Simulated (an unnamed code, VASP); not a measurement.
## SnF5 in VASP and in the unnamed code

The input INCAR:

```
PREC = Accurate
ENCUT = 600
EDIFF = 1E-6
ISMEAR = 0
SIGMA = 0.1
LREAL = False
LASPH = True
NELM = 80
ALGO = Fast
ISIF = 3
LWAVE = False
LCHARG = False
GGA = PE
IBRION = 2
NSW = 90
EDIFFG = -0.04
```

KPOINTS

```
Automatic mesh
0
Gamma
  6 6 4
```

Contents of POSCAR:

```
SnF5
1.0
    5.3088191600      0.0000000000      0.0000000000
   -2.6544095800      4.5975722500      0.0000000000
    0.0000000000      0.0000000000      4.6971760600
Sn F
1 5
Direct
    0.0000000000      0.0000000000      0.5000000000
    0.0000000000      0.6075096100      0.0000000000
    0.6075096100      0.0000000000      0.0000000000
    0.3924903900      0.3924903900      0.0000000000
    0.6666666700      0.3333333300      0.5000000000
    0.3333333300      0.6666666700      0.5000000000
```

Input for the unnamed code:

```yaml
crystal:
  lattice:
    - [5.30881916, 0.0, 0.0]
    - [-2.65440958, 4.59757225, 0.0]
    - [0.0, 0.0, 4.69717606]
  atoms:
    - { symbol: Sn, position: [0.0, 0.0, 0.5] }
    - { symbol: F, position: [0.0, 0.60750961, 0.0] }
    - { symbol: F, position: [0.60750961, 0.0, 0.0] }
    - { symbol: F, position: [0.39249039, 0.39249039, 0.0] }
    - { symbol: F, position: [0.66666667, 0.33333333, 0.5] }
    - { symbol: F, position: [0.33333333, 0.66666667, 0.5] }
basis:
  ecutwfc: 420
kpoints:
  mp_grid: { grid: [6, 6, 4] }
hamiltonian:
  xc: pbe
scf:
  occupations: { method: gaussian, width: 0.1 }
  lower_state_search: "off"
output:
  forces: true
  stress: true
  eigenvalues: true
relax:
  adjacent_minimum: "off"
  f_tol: 0.04
  max_steps: 70
  cell: { stress_tol: 0.4 }
```

Change from the starting cell: species swapped into the CaMg5 type (P-62m, No. 189).

Alike in both runs: task relaxation of cell and atoms; functional PBE; k mesh 6 × 6 × 4; occupations gaussian, width 0.1 eV; no spin polarisation.

|  | VASP | unnamed code |
| --- | --- | --- |
| version | VASP 6.6.1 | unnamed code |
| potentials or method | VASP PAW PBE potentials, release 64 (Sn_d, F), cutoff 600 eV | scalar-relativistic, plane waves, PAW |
| valence electrons in the cell | 49 | 49 |

|  | VASP | unnamed code | unnamed code less VASP |
| --- | --- | --- | --- |
| gap on the k mesh at the Fermi level, each at its own relaxed structure (eV) | none | none | - |
| relaxed volume (Å³/atom) | 10.91 | 11.04 | +0.130 |
| relaxed length of the cell vector where the two differ most in proportion (Å) | 4.722 | 4.777 | +0.0548 |

A gap of «none» marks a metal or a gap that the smearing closes.

Noted on VASP's run: the volume moved by over 15 %.

Cost of the runs:

- unnamed code: 50 s of wall time on 1 thread of an Intel Xeon 6975P-C (Granite Rapids), started by `dft run input.yaml --threads 1 --pin off --max-ram 2560MiB --backend cpu --events-out ev --progress --plain --runs-dir out`.

Each time is that of a single run on a host shared with other jobs, which can slow it. The unnamed code's time covers its whole relaxation, of 15 steps. The unnamed code was a development build. These times show the scale of the cost.
